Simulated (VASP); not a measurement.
A run of VASP 6.6.1 is set up as follows.

POSCAR

```
HfC
1.0
    3.3428660000      0.0000000000      0.0000000000
   -1.6714330000      2.8950070000      0.0000000000
    0.0000000000      0.0000000000      5.2027140000
Hf C
2 2
Direct
    0.6666666667      0.3333333333      0.7500000000
    0.3333333333      0.6666666667      0.2500000000
    0.0000000000      0.0000000000      0.0000000000
    0.0000000000      0.0000000000      0.5000000000
```

INCAR.step1

```
PREC = Accurate
ENCUT = 660
ISMEAR = 0
SIGMA = 0.1
LREAL = F
LASPH = T
NELM = 120
NBANDS = 22
GGA = PE
ALGO = Normal
EDIFF = 1E-5
LWAVE = T
LCHARG = F
GGA_COMPAT = F
```

INCAR.step2

```
PREC = Accurate
ENCUT = 660
EDIFF = 1E-6
ISMEAR = 0
SIGMA = 0.1
LREAL = F
LASPH = T
NELM = 120
ALGO = Normal
ISIF = 2
LWAVE = F
LCHARG = F
METAGGA = R2SCAN
LMIXTAU = T
NBANDS = 22
ISTART = 1
GGA_COMPAT = F
```

Contents of KPOINTS:

```
Automatic mesh
0
Gamma
  8 8 5
```

Potentials or basis: VASP PAW PBE potentials, release 64 (Hf_pv, C).

The run is started by

```sh
$ cat potpaw_PBE.64/Hf_pv/POTCAR potpaw_PBE.64/C/POTCAR > POTCAR
$ cp INCAR.step1 INCAR
$ mpirun -np 1 vasp_std > vasp.out
$ cp INCAR.step2 INCAR
$ mpirun -np 1 vasp_std > vasp.out
```

Q: Estimate the pressure.

A: -4.0 GPa.

Q: What does it give for the band gap on the k mesh?

A: Zero (bands 14 and 15 overlap by 1.36 eV).

Stress tensor (GPa, compression positive):
```
-6.02  0.00  0.00
 0.00 -6.02  0.00
 0.00  0.00  0.13
```

Caveat: the stress differs along the axes, from -6 to 0 GPa; the PAW data sets were made with another functional, which shifts forces and pressure a little; spin-orbit coupling is left out, which moves the levels of the heavy elements.

The r2SCAN single point behind this (4 atoms in its input) took 3.1 min (wall time) on one MPI rank of Intel Xeon (Emerald Rapids). The host was shared with other jobs, which can slow a run.
